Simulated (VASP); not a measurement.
# BaO (Fm-3m) in VASP: a series of runs, part 2 of 2

VASP 6.6.1. Earlier steps stand in the parts before.

### Step 5. Single point, LDA (22.04 Å³/atom)

This run uses another cell than the first one, of 22.04 Å³/atom.

File INCAR:

```
PREC = Accurate
ENCUT = 600
EDIFF = 1E-6
ISMEAR = -1
SIGMA = 0.02
LREAL = F
LASPH = T
NELM = 120
ALGO = Normal
ISIF = 2
LWAVE = F
LCHARG = T
GGA = CA
LELF = T
LVHAR = T
NBANDS = 15
GGA_COMPAT = F
```

File KPOINTS:

```
regular mesh
0
Gamma
  8 8 8
```

File POSCAR:

```
BaO
1.0
    0.0000000000      2.8039352617      2.8039352617
    2.8039352617      0.0000000000      2.8039352617
    2.8039352617      2.8039352617      0.0000000000
Ba O
1 1
Direct
    0.0000000000      0.0000000000      0.0000000000
    0.5000000000      0.5000000000      0.5000000000
```

Potentials or basis: VASP PAW LDA potentials, release 64 (Ba_sv, O).

Run with:

```bash
$ cat potpaw_LDA.64/Ba_sv/POTCAR potpaw_LDA.64/O/POTCAR > POTCAR
$ mpirun -np 1 vasp_std > vasp.out
```

OUTCAR:

```text
PREC = Accurate
   ENCUT = 600
   EDIFF = 1E-6
   ISMEAR = -1
   LREAL = F
   LASPH = T
   NELM = 120
   ISIF = 2
   GGA = CA

 ion  position               nearest neighbor table
   1  0.000  0.000  0.000-   2 2.80   2 2.80   2 2.80   2 2.80   2 2.80   2 2.80
   2  0.500  0.500  0.500-   1 2.80   1 2.80   1 2.80   1 2.80   1 2.80   1 2.80

  LATTYP: Found a face centered cubic cell.
 ALAT       =     5.6078705234

  Lattice vectors:

 A1 = (   0.0000000000,   2.8039352617,   2.8039352617)
 A2 = (   2.8039352617,   0.0000000000,   2.8039352617)
 A3 = (   2.8039352617,   2.8039352617,   0.0000000000)

Analysis of symmetry for initial positions (statically):
=====================================================================
 Subroutine PRICEL returns:
 Original cell was already a primitive cell.

 Routine SETGRP: Setting up the symmetry group for a
 face centered cubic supercell.

 Subroutine GETGRP returns: Found 48 space group operations
 (whereof 48 operations were pure point group operations)
 out of a pool of 48 trial point group operations.

The static configuration has the point symmetry O_h .

[... 174 lines left out ...]
      7       1.0055      2.00000
      8       1.0055      2.00000
      9       4.4537      0.00000
     10       5.9000      0.00000
     11       5.9000      0.00000
     12       5.9000      0.00000
     13       8.1217      0.00000
     14       8.1217      0.00000
[... 401 lines left out ...]
      2     -13.8344      2.00000
      3      -9.6338      2.00000
      4      -9.6223      2.00000
      5      -9.1495      2.00000
      6      -0.1756      2.00000
      7       0.4090      2.00000
      8       0.4863      2.00000
      9       5.9984      0.00000
     10       6.5902      0.00000
     11       8.8868      0.00000
     12       8.9898      0.00000
     13      11.1215      0.00000
     14      12.6675      0.00000
     15      12.9121      0.00000

 [... further k-points ...]

------------------------ aborting loop because EDIFF is reached ----------------------------------------

  FORCE on cell =-STRESS in cart. coord.  units (eV):
  Direction    XX          YY          ZZ          XY          YZ          ZX
  --------------------------------------------------------------------------------------
  -------------------------------------------------------------------------------------
  Total       -1.3919941     -1.3919941     -1.3919941     -0.0000000     -0.0000000     -0.0000000
  in kB      -50.5841009    -50.5841009    -50.5841009     -0.0000000     -0.0000000     -0.0000000
  external PRESSURE =     -50.5841009 kB  Pullay stress =       0.0000000 kB

 VOLUME and BASIS-vectors are now :
 -----------------------------------------------------------------------------
  energy-cutoff  :      600.00
  volume of cell :       44.09
      direct lattice vectors                 reciprocal lattice vectors
     0.000000000  2.803935262  2.803935262    -0.178320807  0.178320807  0.178320807
     2.803935262  0.000000000  2.803935262     0.178320807 -0.178320807  0.178320807
     2.803935262  2.803935262  0.000000000     0.178320807  0.178320807 -0.178320807

 POSITION                                       TOTAL-FORCE (eV/Angst)
 -----------------------------------------------------------------------------------
      0.00000      0.00000      0.00000         0.000000     -0.000000     -0.000000
      2.80394      2.80394      2.80394        -0.000000      0.000000      0.000000
 -----------------------------------------------------------------------------------
    total drift:                                0.000000     -0.000000      0.000000

  FREE ENERGIE OF THE ION-ELECTRON SYSTEM (eV)
  ---------------------------------------------------
  free  energy   TOTEN  =       -13.0651049751 eV

  energy  without entropy=      -13.0651049751  energy(sigma->0) =      -13.06510498
```

OSZICAR:

```text
N       E                     dE             d eps       ncg     rms          rms(c)
DAV:   1     0.842971295025E+02    0.84297E+02   -0.87186E+03   870   0.113E+03
DAV:   2    -0.110018470276E+02   -0.95299E+02   -0.85431E+02  1238   0.209E+02
DAV:   3    -0.155669123573E+02   -0.45651E+01   -0.45244E+01  1094   0.452E+01
DAV:   4    -0.156217822274E+02   -0.54870E-01   -0.54860E-01  1056   0.498E+00
DAV:   5    -0.156229977506E+02   -0.12155E-02   -0.12155E-02  1059   0.612E-01    0.922E+00
DAV:   6    -0.134398690068E+02    0.21831E+01   -0.86254E+00   898   0.210E+01    0.639E+00
DAV:   7    -0.131326974081E+02    0.30717E+00   -0.78815E-01   990   0.660E+00    0.209E+00
DAV:   8    -0.130685240791E+02    0.64173E-01   -0.11798E-01  1108   0.309E+00    0.615E-01
DAV:   9    -0.130650315753E+02    0.34925E-02   -0.11261E-02   996   0.922E-01    0.197E-01
DAV:  10    -0.130651323117E+02   -0.10074E-03   -0.13494E-03   996   0.294E-01    0.666E-02
DAV:  11    -0.130651156628E+02    0.16649E-04   -0.17411E-04   989   0.119E-01    0.344E-02
DAV:  12    -0.130651051909E+02    0.10472E-04   -0.86774E-06  1073   0.276E-02    0.441E-03
DAV:  13    -0.130651049751E+02    0.21585E-06   -0.11122E-06   821   0.705E-03
   1 F= -.13065105E+02 E0= -.13065105E+02  d E =-.198785E-10
```

stdout:

```text
POSCAR found type information on POSCAR BaO
 POSCAR found :  2 types and       2 ions
 scaLAPACK will be used
 LDA part: xc-table for (Slater(with rela. corr.)+CA(PZ))
 , standard interpolation
 POSCAR, INCAR and KPOINTS ok, starting setup
 FFT: planning ... GRIDC
 FFT: planning ... GRID_SOFT
 FFT: planning ... GRID
 WAVECAR not read
 entering main loop
```

Wall time 22 s (1 thread of Intel Xeon Platinum 8259CL at 2.50GHz (Skylake/Cascade Lake), shared host); peak memory 0.16 GiB.

What came out:

| Property | Result |
| --- | --- |
| Free energy | -13.0651 eV |
| Pressure | -5.1 GPa |
| Band gap on the k mesh | 1.95 eV |

Caveat: the cell stands under tension; spin-orbit coupling is left out, which moves the levels of the heavy elements.

### Step 6. The runs side by side

| cell | gap on the mesh (eV) | pressure (GPa) |
| --- | --- | --- |
| a = 3.810 Å, angles 60.0°, 2 atoms | 1.49 | 4.7 |
| a = 3.850 Å, angles 60.0°, 2 atoms | 1.62 | 1.7 |
| a = 3.928 Å, angles 60.0°, 2 atoms | 1.86 | -3.2 |
| a = 3.965 Å, angles 60.0°, 2 atoms | 1.95 | -5.1 |

Alike in all rows: task single point; level LDA; potentials or basis VASP PAW LDA potentials, release 64 (Ba_sv, O); no spin polarisation; k mesh 8 × 8 × 8; cutoff (eV) 600; smearing fermi-dirac 0.02 eV.

Caveats: spin-orbit coupling is left out, which moves the levels of the heavy elements; the cell stands under tension (at least some runs); the cell stands under pressure (at least some runs).

Total energies depend on the potentials used, so only differences within one code and one set of settings carry meaning.
